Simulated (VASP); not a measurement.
# AlN (P6_3mc) in VASP: a series of runs

The runs below take AlN through vibrations by perturbation theory, dielectric tensor, with PBEsol, r2SCAN, PBE.

Everything below comes from runs of VASP 6.6.1. Logs are shortened: lines on timing, memory, paths and dates and some standing lists are left out, and cuts for length are marked.

### 1 The cell of the first run

Symmetry: P6_3mc, No. 186, hexagonal system. Conventional cell: a = 3.103 Å, b = 3.103 Å, c = 10.049 Å, α = 90.00°, β = 90.00°, γ = 120.00°. Al (site symmetry 3m) has 4 N at 1.89 to 1.90 Å within 2.5 Å. Within 2.5 Å of Al (site symmetry 3m) lie 4 N at 1.89 to 1.90 Å. N (site symmetry 3m) has 4 Al at 1.90 Å within 2.5 Å. N (site symmetry 3m) has 4 Al at 1.89 Å within 2.5 Å.

### 2 Vibrations by perturbation theory, PBEsol

INCAR

```
SYSTEM = AlN
ALGO     = Normal         ! electronic algorithm
EDIFF    = 1E-8           ! SCF threshold, eV
ENCUT    = 520            ! plane-wave cutoff, eV
GGA      = PS             ! functional
IBRION   = 8              ! ionic algorithm
ISIF     = 2              ! what is computed and relaxed
ISMEAR   = 0              ! smearing method
LASPH    = .True.         ! aspherical terms in the spheres
LCHARG   = .False.        ! write CHGCAR
LEPSILON = .True.         ! dielectric tensor by DFPT
LREAL    = .False.        ! projectors in reciprocal space
LWAVE    = .False.        ! write WAVECAR
NBANDS   = 26             ! bands
NELM     = 100            ! most SCF steps
NSW      = 1              ! ionic steps
PREC     = Accurate       ! precision mode
SIGMA    = 0.01           ! smearing width, eV
```

KPOINTS

```
k-points
0
Gamma
  9 9 2
  0 0 0
```

POSCAR

```
AlN
1.0
    3.1033209536      0.0000000000      0.0000000000
   -1.5516604768      2.6875547819      0.0000000000
    0.0000000000      0.0000000000     10.0491826353
Al N
4 4
Direct
    0.0000000000      0.0000000000     -0.0012997496
    0.3333333333      0.6666666667      0.2498070210
    0.0000000000      0.0000000000      0.4987002504
    0.6666666667      0.3333333333      0.7498070210
    0.0000000000      0.0000000000      0.1882419760
    0.3333333333      0.6666666667      0.4382507526
    0.0000000000      0.0000000000      0.6882419760
    0.6666666667      0.3333333333      0.9382507526
```

Potentials or basis: VASP PAW PBE potentials, release 64 (Al, N).

Command:

```
$ cat potpaw_PBE.64/Al/POTCAR potpaw_PBE.64/N/POTCAR > POTCAR
$ mpirun -np 1 vasp_std > vasp.out
```

OUTCAR:

```text
SYSTEM = AlN
   EDIFF = 1E-8
   ENCUT = 520
   GGA = PS
   IBRION = 8
   ISIF = 2
   ISMEAR = 0
   LASPH = .True.
   LEPSILON = .True.
   LREAL = .False.
   NELM = 100
   NSW = 1
   PREC = Accurate

 ion  position               nearest neighbor table
   1  0.000  0.000  0.999-   8 1.89   8 1.89   8 1.89   5 1.90   4 3.08   4 3.08   4 3.08   2 3.09
                             2 3.09   2 3.09
   2  0.333  0.667  0.250-   6 1.89   5 1.90   5 1.90   5 1.90   3 3.08   3 3.08   3 3.08   1 3.09
                             1 3.09   1 3.09
   3  0.000  0.000  0.499-   6 1.89   6 1.89   6 1.89   7 1.90   2 3.08   2 3.08   2 3.08   4 3.09
                             4 3.09   4 3.09
   4  0.667  0.333  0.750-   8 1.89   7 1.90   7 1.90   7 1.90   1 3.08   1 3.08   1 3.08   3 3.09
                             3 3.09   3 3.09
   5  0.000  0.000  0.188-   2 1.90   2 1.90   2 1.90   1 1.90
   6  0.333  0.667  0.438-   3 1.89   3 1.89   3 1.89   2 1.89
   7  0.000  0.000  0.688-   4 1.90   4 1.90   4 1.90   3 1.90
   8  0.667  0.333  0.938-   1 1.89   1 1.89   1 1.89   4 1.89

  LATTYP: Found a hexagonal cell.
 ALAT       =     3.1033209536
 C/A-ratio  =     3.2382028110

  Lattice vectors:

[... 1065 lines left out ...]
  5Y     0.000000    1.311860   -0.000000    0.000000   13.184433    0.000000   -0.000000    0.074542    0.000000    0.000000    0.060220    0.000000    0.000000  -15.298050    0.000000    0.000000    0.302262   -0.000000    0.000000   -0.022842    0.000000   -0.000000    0.387575    0.000000
  5Z     0.000000   -0.000000    9.249740    0.000000    0.000000    9.916195    0.000000    0.000000   -2.931391    0.000000   -0.000000   -3.080621    0.000000    0.000000  -22.803767    0.000000   -0.000000    3.228243    0.000000   -0.000000    3.200265    0.000000   -0.000000    3.221337
  6X     0.069951    0.000000    0.000000    1.338916    0.000000    0.000000   13.378497    0.000000   -0.000000   -0.080181    0.000000    0.000000    0.305434   -0.000000    0.000000  -15.461259    0.000000    0.000000    0.389739    0.000000   -0.000000    0.058904    0.000000   -0.000000
  6Y    -0.000000    0.069951    0.000000    0.000000    1.338916    0.000000   -0.000000   13.378497    0.000000    0.000000   -0.080181    0.000000    0.000000    0.305434    0.000000   -0.000000  -15.461259    0.000000    0.000000    0.389739   -0.000000   -0.000000    0.058904   -0.000000
  6Z     0.000000    0.000000   -3.294860    0.000000    0.000000   10.206120    0.000000    0.000000    9.582044    0.000000   -0.000000   -2.470242    0.000000    0.000000    3.257472    0.000000   -0.000000  -23.595473    0.000000    0.000000    3.198101    0.000000    0.000000    3.116838
  7X     0.074542   -0.000000    0.000000    0.060220   -0.000000    0.000000    1.311860    0.000000    0.000000   13.184433    0.000000    0.000000   -0.022842    0.000000    0.000000    0.387575    0.000000    0.000000  -15.298050    0.000000   -0.000000    0.302262    0.000000    0.000000
  7Y    -0.000000    0.074542    0.000000    0.000000    0.060220   -0.000000    0.000000    1.311860    0.000000   -0.000000   13.184433    0.000000    0.000000   -0.022842   -0.000000    0.000000    0.387575   -0.000000    0.000000  -15.298050   -0.000000    0.000000    0.302262    0.000000
  7Z     0.000000    0.000000   -2.931391    0.000000    0.000000   -3.080621    0.000000    0.000000    9.249740    0.000000    0.000000    9.916195    0.000000    0.000000    3.200265    0.000000   -0.000000    3.221337    0.000000    0.000000  -22.803767    0.000000    0.000000    3.228243
  8X    13.378497    0.000000    0.000000   -0.080181   -0.000000    0.000000    0.069951    0.000000    0.000000    1.338916    0.000000    0.000000    0.389739   -0.000000   -0.000000    0.058904    0.000000    0.000000    0.305434   -0.000000    0.000000  -15.461259    0.000000   -0.000000
  8Y     0.000000   13.378497   -0.000000   -0.000000   -0.080181   -0.000000   -0.000000    0.069951   -0.000000    0.000000    1.338916   -0.000000    0.000000    0.389739    0.000000    0.000000    0.058904    0.000000   -0.000000    0.305434   -0.000000   -0.000000  -15.461259    0.000000
  8Z     0.000000    0.000000    9.582044    0.000000    0.000000   -2.470242    0.000000    0.000000   -3.294860    0.000000    0.000000   10.206120   -0.000000   -0.000000    3.198101    0.000000    0.000000    3.116838    0.000000    0.000000    3.257472    0.000000    0.000000  -23.595473

 Eigenvectors and eigenvalues of the dynamical matrix
 ----------------------------------------------------

   1 f  =   24.806818 THz   155.865835 2PiTHz  827.466383 cm-1   102.592710 meV
             X         Y         Z           dx          dy          dz
      0.000000  0.000000 10.036121     0.000000    0.000000    0.209721
     -0.000000  1.791703  2.510356    -0.000000    0.000000   -0.325776
      0.000000  0.000000  5.011530    -0.000000   -0.000000   -0.209721
      1.551660  0.895852  7.534948    -0.000000    0.000000    0.325776
      0.000000  0.000000  1.891678     0.000000    0.000000    0.128490
     -0.000000  1.791703  4.404062     0.000000   -0.000000    0.577389
      0.000000  0.000000  6.916269     0.000000   -0.000000   -0.128490
      1.551660  0.895852  9.428653    -0.000000   -0.000000   -0.577389
[... 243 lines left out ...]
  24 f/i=    0.002646 THz     0.016625 2PiTHz    0.088259 cm-1     0.010943 meV
             X         Y         Z           dx          dy          dz
      0.000000  0.000000 10.036121    -0.370216   -0.165691    0.000000
     -0.000000  1.791703  2.510356    -0.370323   -0.165739    0.000000
      0.000000  0.000000  5.011530    -0.370216   -0.165691    0.000000
      1.551660  0.895852  7.534948    -0.370323   -0.165739    0.000000
      0.000000  0.000000  1.891678    -0.266828   -0.119420    0.000000
     -0.000000  1.791703  4.404062    -0.266768   -0.119393    0.000000
      0.000000  0.000000  6.916269    -0.266828   -0.119420    0.000000
      1.551660  0.895852  9.428653    -0.266768   -0.119393    0.000000

--------------------------------------------------------------------------------------------------------

 MACROSCOPIC STATIC DIELECTRIC TENSOR IONIC CONTRIBUTION
 ------------------------------------------------------
           3.751511    -0.000000     0.000000
          -0.000000     3.751511    -0.000000
           0.000000    -0.000000     4.323036
 ------------------------------------------------------

 ELASTIC MODULI CONTR FROM IONIC RELAXATION (kBar)
 Direction    XX          YY          ZZ          XY          YZ          ZX
 --------------------------------------------------------------------------------
 XX        -716.8786    385.7181    346.2688      0.0000     -0.0000     -0.0000
 YY         385.7181   -716.8786    346.2688     -0.0000     -0.0000      0.0000
 ZZ         346.2688    346.2688   -724.9630     -0.0000     -0.0000      0.0000
 XY           0.0000     -0.0000     -0.0000   -551.2984     -0.0000      0.0000
 YZ           0.0000     -0.0000     -0.0000     -0.0000   -134.2786      0.0000
 ZX          -0.0000      0.0000      0.0000      0.0000      0.0000   -141.7856
 --------------------------------------------------------------------------------

 PIEZOELECTRIC TENSOR IONIC CONTR  for field in x, y, z        (C/m^2)
          XX          YY          ZZ          XY          YZ          ZX
  --------------------------------------------------------------------------------
  x    -0.00000     0.00000     0.00000    -0.00000     0.00000    -0.68159
  y     0.00000     0.00000    -0.00000    -0.00000    -0.66374     0.00000
  z    -0.79583    -0.79583     1.66384     0.00000     0.00000    -0.00000
```

stdout:

```text
POSCAR found type information on POSCAR AlN
 POSCAR found :  2 types and       8 ions
 scaLAPACK will be used
 -----------------------------------------------------------------------------
|                                                                             |
|                                                                             |
[... 63 lines left out ...]
 first order change of Fermi-energy   0.12075E+00
 force on displaced ion       6 direction 1 : -15.461   0.001  -0.001
 Born effective charge ion    6 direction 1 :  -2.535  -0.000   0.000
 Linear response progress:
 first order change of Fermi-energy   0.53000E+00
 force on displaced ion       6 direction 3 :   0.000  -0.000 -23.595
 Born effective charge ion    6 direction 3 :   0.000   0.000  -2.578
 Born effective charges drift removed
 Linear response finished
```

It took 15 min on 1 thread of Intel Xeon 6975P-C (Granite Rapids), shared host; peak memory 0.57 GiB.

Results:

| Property | Result |
| --- | --- |
| Electronic dielectric tensor (diagonal) | 4.58, 4.58, 4.72 |
| Born charges (mean of the diagonal) | Al +2.58, +2.52 (each value once); N -2.55 e |
| Highest phonon frequency at Γ, LO-TO splitting left out | 827 cm⁻¹ |

Phonon frequencies in cm⁻¹ (negative: imaginary):
```csv
q point,frequencies
"(0.000, 0.000, 0.000)",0 0 0 162 162 170 170 229 229 350 359 556 635 648 648 650 650 656 656 658 658 718 817 827
```

Electronic dielectric tensor:
```
4.58 0.00 0.00
0.00 4.58 0.00
0.00 0.00 4.72
```

Born effective charge tensors (e):
atom 1, Al
```
2.51 0.00 0.00
0.00 2.51 0.00
0.00 0.00 2.71
```
atom 2, Al
```
2.54 0.00 0.00
0.00 2.54 0.00
0.00 0.00 2.49
```
atom 3, Al
```
2.51 0.00 0.00
0.00 2.51 0.00
0.00 0.00 2.71
```
atom 4, Al
```
2.54 0.00 0.00
0.00 2.54 0.00
0.00 0.00 2.49
```
atom 5, N
```
-2.51  0.00  0.00
 0.00 -2.51  0.00
 0.00  0.00 -2.62
```
atom 6, N
```
-2.53  0.00  0.00
 0.00 -2.53  0.00
 0.00  0.00 -2.58
```
atom 7, N
```
-2.51  0.00  0.00
 0.00 -2.51  0.00
 0.00  0.00 -2.62
```
atom 8, N
```
-2.53  0.00  0.00
 0.00 -2.53  0.00
 0.00  0.00 -2.58
```

[end of part 1 of 2]
